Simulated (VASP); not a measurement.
# CaO in VASP: notebook

Runs on CaO. Level: r2SCAN. Tasks: single point.

All numbers are computed with VASP 6.6.1; they aren't measurements. Logs are shortened: lines on timing, memory, paths and dates and some standing lists are left out, and cuts for length are marked.

## 1. The cell of the first run

Symmetry: Fm-3m, No. 225, cubic system. The conventional cell has a = 4.795 Å, b = 4.795 Å, c = 4.795 Å, α = 90.00°, β = 90.00°, γ = 90.00°. Ca (site symmetry m-3m) has 6 O at 2.40 Å within 3.2 Å. Within 3.2 Å of O (site symmetry m-3m) lie 6 Ca at 2.40 Å.

## 2. Single point, r2SCAN

File POSCAR:

```
CaO
1.0
    0.0000000000      2.3974236343      2.3974236343
    2.3974236343      0.0000000000      2.3974236343
    2.3974236343      2.3974236343      0.0000000000
Ca O
1 1
Direct
    0.5000000000      0.5000000000      0.5000000000
    0.0000000000      0.0000000000      0.0000000000
```

File INCAR.step1:

```
PREC = Accurate ; ENCUT = 1480
ISMEAR = 0 ; SIGMA = 0.05
LREAL = F ; LASPH = T
NELM = 120 ; NBANDS = 15
GGA = PE ; ALGO = Normal
EDIFF = 1E-5 ; LWAVE = T
LCHARG = F ; GGA_COMPAT = F
```

File INCAR.step2:

```
PREC = Accurate ; ENCUT = 1480
EDIFF = 1E-6 ; ISMEAR = 0
SIGMA = 0.05 ; LREAL = F
LASPH = T ; NELM = 120
ALGO = Normal ; ISIF = 2
LWAVE = F ; LCHARG = F
METAGGA = R2SCAN ; LMIXTAU = T
NBANDS = 15 ; ISTART = 1
GGA_COMPAT = F
```

File KPOINTS:

```
regular mesh
0
Gamma
  8 8 8
```

Potentials or basis: VASP PAW PBE potentials, release 64 (Ca_sv, O_h).

On the command line:

```
> cat potpaw_PBE.64/Ca_sv/POTCAR potpaw_PBE.64/O_h/POTCAR > POTCAR
> cp INCAR.step1 INCAR
> mpirun -np 1 vasp_std > vasp.out
> cp INCAR.step2 INCAR
> mpirun -np 1 vasp_std > vasp.out
```

OUTCAR:

```text
PREC = Accurate
   ENCUT = 1480
   EDIFF = 1E-6
   ISMEAR = 0
   LREAL = F
   LASPH = T
   NELM = 120
   ISIF = 2
   METAGGA = R2SCAN
   ISTART = 1

 ion  position               nearest neighbor table
   1  0.500  0.500  0.500-
   2  0.000  0.000  0.000-

  LATTYP: Found a face centered cubic cell.
 ALAT       =     4.7948472686

  Lattice vectors:

 A1 = (   0.0000000000,   2.3974236343,   2.3974236343)
 A2 = (   2.3974236343,   0.0000000000,   2.3974236343)
 A3 = (   2.3974236343,   2.3974236343,   0.0000000000)

Analysis of symmetry for initial positions (statically):
=====================================================================
 Subroutine PRICEL returns:
 Original cell was already a primitive cell.

 Routine SETGRP: Setting up the symmetry group for a
 face centered cubic supercell.

 Subroutine GETGRP returns: Found 48 space group operations
 (whereof 48 operations were pure point group operations)
 out of a pool of 48 trial point group operations.

The static configuration has the point symmetry O_h .

Analysis of symmetry for dynamics (positions and initial velocities):
=====================================================================
 Subroutine PRICEL returns:
 Original cell was already a primitive cell.

 Routine SETGRP: Setting up the symmetry group for a
 face centered cubic supercell.

 Subroutine GETGRP returns: Found 48 space group operations
 (whereof 48 operations were pure point group operations)
 out of a pool of 48 trial point group operations.

The dynamic configuration has the point symmetry O_h .

 Subroutine INISYM returns: Found 48 space group operations
 (whereof 48 operations are pure point group operations),
 and found     1 'primitive' translations

----------------------------------------------------------------------------------------

                                     Primitive cell

  volume of cell :      27.5591

  direct lattice vectors                    reciprocal lattice vectors
     0.000000000  2.397423634  2.397423634    -0.208557217  0.208557217  0.208557217
     2.397423634  0.000000000  2.397423634     0.208557217 -0.208557217  0.208557217
     2.397423634  2.397423634  0.000000000     0.208557217  0.208557217 -0.208557217

  length of vectors
     3.390469018  3.390469018  3.390469018     0.361231695  0.361231695  0.361231695

  position of ions in fractional coordinates (direct lattice)
     0.500000000  0.500000000  0.500000000
     0.000000000  0.000000000  0.000000000

  ion indices of the primitive-cell ions
   primitive index   ion index
                 1           1
                 2           2

----------------------------------------------------------------------------------------

 KPOINTS: regular mesh

Automatic generation of k-mesh.
 Grid dimensions read from file:
 generate k-points for:    8    8    8

 Generating k-lattice:

  Cartesian coordinates                     Fractional coordinates (reciprocal lattice)
    -0.026069652  0.026069652  0.026069652     0.125000000  0.000000000  0.000000000
     0.026069652 -0.026069652  0.026069652     0.000000000  0.125000000  0.000000000
     0.026069652  0.026069652 -0.026069652     0.000000000  0.000000000  0.125000000

  Length of vectors
     0.045153962  0.045153962  0.045153962

  Shift w.r.t. Gamma in fractional coordinates (k-lattice)
     0.000000000  0.000000000  0.000000000

 Subroutine IBZKPT returns following result:
 ===========================================

 Found     29 irreducible k-points:

 Following reciprocal coordinates:
            Coordinates               Weight
  0.000000  0.000000  0.000000      1.000000
  0.125000  0.000000  0.000000      8.000000
  0.250000  0.000000  0.000000      8.000000
  0.375000  0.000000  0.000000      8.000000
  0.500000  0.000000  0.000000      4.000000
  0.125000  0.125000  0.000000      6.000000
[... 16 lines left out ...]
  0.500000  0.250000  0.125000     48.000000
 -0.375000  0.250000  0.125000     24.000000
 [... further k-points ...]
   k-points           NKPTS =     29   k-points in BZ     NKDIM =     29   number of bands    NBANDS=     15
   number of dos      NEDOS =    301   number of ions     NIONS =      2
   total plane-waves  NPLWV = 110592
   dimension x,y,z NGX =    48 NGY =   48 NGZ =   48
   dimension x,y,z NGXF=    96 NGYF=   96 NGZF=   96
   ions per type =               1   1
   NGX,Y,Z   is equivalent  to a cutoff of  23.54, 23.54, 23.54 a.u.
   NGXF,Y,Z  is equivalent  to a cutoff of  47.07, 47.07, 47.07 a.u.
 SYSTEM =  unknown system
   PREC   = accura    normal or accurate (medium, high low for compatibility)
   ISTART =      1    job   : 0-new  1-cont  2-samecut
   ICHARG =      0    charge: 1-file 2-atom 10-const
   ISPIN  =      1    spin polarized calculation?
   LNONCOLLINEAR =      F non collinear calculations
   LSORBIT =      F    spin-orbit coupling
   LASPH  =      T    aspherical Exc in radial PAW
   ENCUT  = 1480.0 eV 108.78 Ry   10.43 a.u.  10.64 10.64 10.64*2*pi/ulx,y,z
   NELM   =    120;   NELMIN=  2; NELMDL=  0     # of ELM steps
   EDIFF  = 0.1E-05   stopping-criterion for ELM
   LREAL  =      F    real-space projection
   EDIFFG = 0.1E-04   stopping-criterion for IOM
   NSW    =      0    number of steps for IOM
   IBRION =     -1    ionic relax: 0-MD 1-quasi-New 2-CG
   NFREE  =      0    steps in history (QN), initial steepest desc. (CG)
   ISIF   =      2    stress and relaxation
   ISYM   =      2    0-nonsym 1-usesym 2-fastsym
   POTIM  = 0.5000    time-step for ionic-motion
   TEBEG  =    0.0;   TEEND  =   0.0 temperature during run
   PSTRESS=    0.0 pullay stress
   NELECT =      16.0000    total number of electrons
   NUPDOWN=      -1.0000    fix difference up-down
   EMIN   =  10.00;   EMAX   =-10.00  energy-range for DOS
   EFERMI =   0.00;   METHOD = LEGACY
   ISMEAR =     0;   SIGMA  =   0.05  broadening in eV -4-tet -1-fermi 0-gaus
   EFERMI_NEDOS =   21; number of points for ismear=-14 and -15
   IALGO  =     38    algorithm
   IMIX   =      4    mixing-type and parameters
     AMIX     =   0.40;   BMIX     =  1.00
     AMIX_MAG =   1.60;   BMIX_MAG =  1.00
  volume/ion in A,a.u.               =      13.78        92.99
  Fermi-wavevector in a.u.,A,eV,Ry     =   1.365715  2.580827 25.377276  1.865177
  Thomas-Fermi vector in A             =   2.491919
   LORBIT       =      0    0 simple, 1 ext, 2 COOP (PROOUT), +10 PAW based schemes
   METAGGA = R2SCAN    functional components
   LHFCALC =     F    Hartree Fock is set to
   AEXX    =    0.0000 exact exchange contribution
   IVDW    =     0    specifies the selected vdW correction
   LEPSILON=     F    determine dielectric tensor
   LRPA    =     F    only Hartree local field effects (RPA)
 non-spin polarized calculation
 Gauss-broadening in eV      SIGMA  =   0.05
  energy-cutoff  :     1480.00
  volume of cell :       27.56
 maximum number of plane-waves:      3591
 NGX is ok and might be reduce to    48

 number of electron      16.0000000 magnetization

 Free energy of the ion-electron system (eV)
  ---------------------------------------------------
  ext. energy  EPLUGINS =         0.00000000
  ---------------------------------------------------
  free energy    TOTEN  =       -19.46689018 eV

  energy without entropy =      -19.46689018  energy(sigma->0) =      -19.46689018

 E-fermi :   2.6854     XC(G=0): -11.1148

 val. band max:        2.3311948185   @ k =   0.0000   0.0000   0.0000
 cond. band min:       6.5232607177   @ k =   0.5000   0.5000   0.0000
 fundamental gap:      4.1920658992
 Fermi energy:         2.6853653359

 k-point     1 :       0.0000    0.0000    0.0000
  band No.  band energies     occupation
      1     -36.6922      2.00000
      2     -16.5789      2.00000
      3     -16.5789      2.00000
      4     -16.5789      2.00000
      5     -14.1555      2.00000
      6       2.3312      2.00000
      7       2.3312      2.00000
      8       2.3312      2.00000
      9       7.8208      0.00000
     10       9.2071      0.00000
     11       9.2071      0.00000
     12       9.2071      0.00000
     13      10.8166      0.00000
     14      10.8166      0.00000
     15      18.1557      0.00000

 k-point     2 :       0.1250    0.0000    0.0000
  band No.  band energies     occupation
      1     -36.6770      2.00000
      2     -16.8283      2.00000
      3     -16.5865      2.00000
      4     -16.5865      2.00000
      5     -13.8972      2.00000
      6       1.8153      2.00000
      7       2.1214      2.00000
      8       2.1214      2.00000
      9       8.5019      0.00000
     10       9.1625      0.00000
     11       9.4802      0.00000
     12       9.4802      0.00000
     13      11.1934      0.00000
     14      11.1934      0.00000
     15      18.7640      0.00000

 k-point     3 :       0.2500    0.0000    0.0000
  band No.  band energies     occupation
      1     -36.6400      2.00000
      2     -17.3016      2.00000
      3     -16.6048      2.00000
      4     -16.6048      2.00000
      5     -13.4007      2.00000
      6       0.8228      2.00000
      7       1.6686      2.00000
      8       1.6686      2.00000
      9       9.2370      0.00000
     10       9.9811      0.00000
     11      10.1983      0.00000
     12      10.1983      0.00000
     13      12.1045      0.00000
     14      12.1045      0.00000
     15      19.1676      0.00000
[... 343 lines left out ...]
 k-point    23 :       0.5000    0.2500    0.1250
  band No.  band energies     occupation
      1     -36.5837      2.00000
      2     -17.4998      2.00000
      3     -16.8052      2.00000
      4     -16.6788      2.00000
      5     -13.2126      2.00000
      6       0.3449      2.00000
      7       1.2568      2.00000
      8       1.4976      2.00000
      9       8.8345      0.00000
     10      10.5549      0.00000
     11      11.5280      0.00000
     12      11.6751      0.00000
     13      13.0707      0.00000
     14      14.3256      0.00000
     15      18.2019      0.00000

 k-point    24 :      -0.3750    0.2500    0.1250
  band No.  band energies     occupation
      1     -36.5714      2.00000
      2     -17.5649      2.00000
      3     -16.8195      2.00000
      4     -16.7055      2.00000
      5     -13.1555      2.00000
      6       0.2967      2.00000
      7       1.2072      2.00000
      8       1.2697      2.00000
      9       9.7427      0.00000
     10       9.8332      0.00000
     11      11.8289      0.00000
     12      12.0612      0.00000
     13      13.3680      0.00000
     14      15.1394      0.00000
     15      17.3046      0.00000

 [... further k-points ...]

------------------------ aborting loop because EDIFF is reached ----------------------------------------

  FORCE on cell =-STRESS in cart. coord.  units (eV):
  Direction    XX          YY          ZZ          XY          YZ          ZX
  --------------------------------------------------------------------------------------
  -------------------------------------------------------------------------------------
  Total        0.1699584      0.1699584      0.1699584      0.0000000     -0.0000000      0.0000000
  in kB        9.8807292      9.8807292      9.8807292      0.0000000     -0.0000000      0.0000000
  external PRESSURE =       9.8807292 kB  Pullay stress =       0.0000000 kB

 VOLUME and BASIS-vectors are now :
 -----------------------------------------------------------------------------
  energy-cutoff  :     1480.00
  volume of cell :       27.56
      direct lattice vectors                 reciprocal lattice vectors
     0.000000000  2.397423634  2.397423634    -0.208557217  0.208557217  0.208557217
     2.397423634  0.000000000  2.397423634     0.208557217 -0.208557217  0.208557217
     2.397423634  2.397423634  0.000000000     0.208557217  0.208557217 -0.208557217

 POSITION                                       TOTAL-FORCE (eV/Angst)
 -----------------------------------------------------------------------------------
      2.39742      2.39742      2.39742         0.000000     -0.000000      0.000000
      0.00000      0.00000      0.00000         0.000000      0.000000     -0.000000
 -----------------------------------------------------------------------------------
    total drift:                               -0.000000     -0.000000     -0.000000

  FREE ENERGIE OF THE ION-ELECTRON SYSTEM (eV)
  ---------------------------------------------------
  free  energy   TOTEN  =       -19.4668901813 eV

  energy  without entropy=      -19.4668901813  energy(sigma->0) =      -19.46689018
```

It took 5.4 min on 1 thread of Intel Xeon Platinum 8259CL at 2.50GHz (Skylake/Cascade Lake), shared host; peak memory 0.41 GiB.

Results:

* Free energy: -19.4669 eV
* Pressure: 1.0 GPa
* Band gap on the k mesh: 4.19 eV (least direct gap 4.56 eV)

Levels at points of the mesh, in eV from the valence-band top:
| k point | band 6 | band 7 | band 8 | band 9 | band 10 | band 11 |
| --- | --- | --- | --- | --- | --- | --- |
| (0.00, 0.00, 0.00) | 0.00 | 0.00 | 0.00 | 5.49 | 6.88 | 6.88 |
| (0.50, 0.00, 0.00) | -2.62 | -1.21 | -1.21 | 7.73 | 9.09 | 9.09 |
| (0.50, 0.50, 0.00) | -1.29 | -0.37 | -0.37 | 4.19 | 8.82 | 9.68 |

Caveat: the PAW data sets were made with another functional, which shifts forces and pressure a little.

## 3. Single point, r2SCAN

This run uses another cell than the first one, of 13.50 Å³/atom.

File POSCAR:

```
CaO
1.0
    0.0000000000      2.3494751616      2.3974236343
    2.3974236343      0.0000000000      2.3974236343
    2.3974236343      2.3494751616      0.0000000000
Ca O
1 1
Direct
    0.5000000000      0.5000000000      0.5000000000
    0.0000000000      0.0000000000      0.0000000000
```

File INCAR.step1:

```
PREC     = Accurate       # precision mode
ENCUT    = 1480           # plane-wave cutoff, eV
ISMEAR   = 0              # smearing method
SIGMA    = 0.05           # smearing width, eV
LREAL    = F              # projectors in reciprocal space
LASPH    = T              # aspherical terms in the spheres
NELM     = 120            # most SCF steps
NBANDS   = 15             # bands
GGA      = PE             # functional
ALGO     = Normal         # electronic algorithm
EDIFF    = 1E-5           # SCF threshold, eV
LWAVE    = T              # write WAVECAR
LCHARG   = F              # write CHGCAR
GGA_COMPAT= F
```

File INCAR.step2:

```
PREC     = Accurate       # precision mode
ENCUT    = 1480           # plane-wave cutoff, eV
EDIFF    = 1E-6           # SCF threshold, eV
ISMEAR   = 0              # smearing method
SIGMA    = 0.05           # smearing width, eV
LREAL    = F              # projectors in reciprocal space
LASPH    = T              # aspherical terms in the spheres
NELM     = 120            # most SCF steps
ALGO     = Normal         # electronic algorithm
ISIF     = 2              # what is computed and relaxed
LWAVE    = F              # write WAVECAR
LCHARG   = F              # write CHGCAR
METAGGA  = R2SCAN         # meta-GGA
LMIXTAU  = T            
NBANDS   = 15             # bands
ISTART   = 1            
GGA_COMPAT= F
```

KPOINTS is that of step 2.

Potentials or basis: VASP PAW PBE potentials, release 64 (Ca_sv, O_h).

On the command line:

```
> cat potpaw_PBE.64/Ca_sv/POTCAR potpaw_PBE.64/O_h/POTCAR > POTCAR
> cp INCAR.step1 INCAR
> mpirun -np 1 vasp_std > vasp.out
> cp INCAR.step2 INCAR
> mpirun -np 1 vasp_std > vasp.out
```

It took 9 min on 1 thread of Intel Xeon Platinum 8259CL at 2.50GHz (Skylake/Cascade Lake), shared host; peak memory 0.4 GiB.

The run converged. Its results:

| Item | Value |
| --- | --- |
| Free energy | -19.4537 eV |
| Pressure | 3.7 GPa |
| Band gap on the k mesh | 4.10 eV (least direct gap 4.53 eV) |

Stress tensor (GPa, compression positive):
```
2.24 0.00 0.00
0.00 6.51 0.00
0.00 0.00 2.24
```

Levels at points of the mesh, in eV from the valence-band top:
| k point | band 4 | band 5 | band 6 | band 7 | band 8 | band 9 | band 10 | band 11 | band 12 | band 13 |
| --- | --- | --- | --- | --- | --- | --- | --- | --- | --- | --- |
| (0.00, 0.00, 0.00) | -18.84 | -16.57 | -0.06 | -0.06 | 0.00 | 5.61 | 6.84 | 6.84 | 6.98 | 8.44 |
| (0.50, 0.00, 0.00) | -18.89 | -15.15 | -2.71 | -1.30 | -1.29 | 7.79 | 9.16 | 9.18 | 9.40 | 11.29 |
| (0.50, 0.50, 0.00) | -19.08 | -16.35 | -1.36 | -0.41 | -0.36 | 4.17 | 8.91 | 9.77 | 10.31 | 10.46 |
| (0.50, 0.00, 0.50) | -19.11 | -16.35 | -1.23 | -0.44 | -0.44 | 4.10 | 8.96 | 9.76 | 10.40 | 10.40 |

Caveat: the cell stands under pressure; the PAW data sets were made with another functional, which shifts forces and pressure a little. A k mesh can miss the band edges.
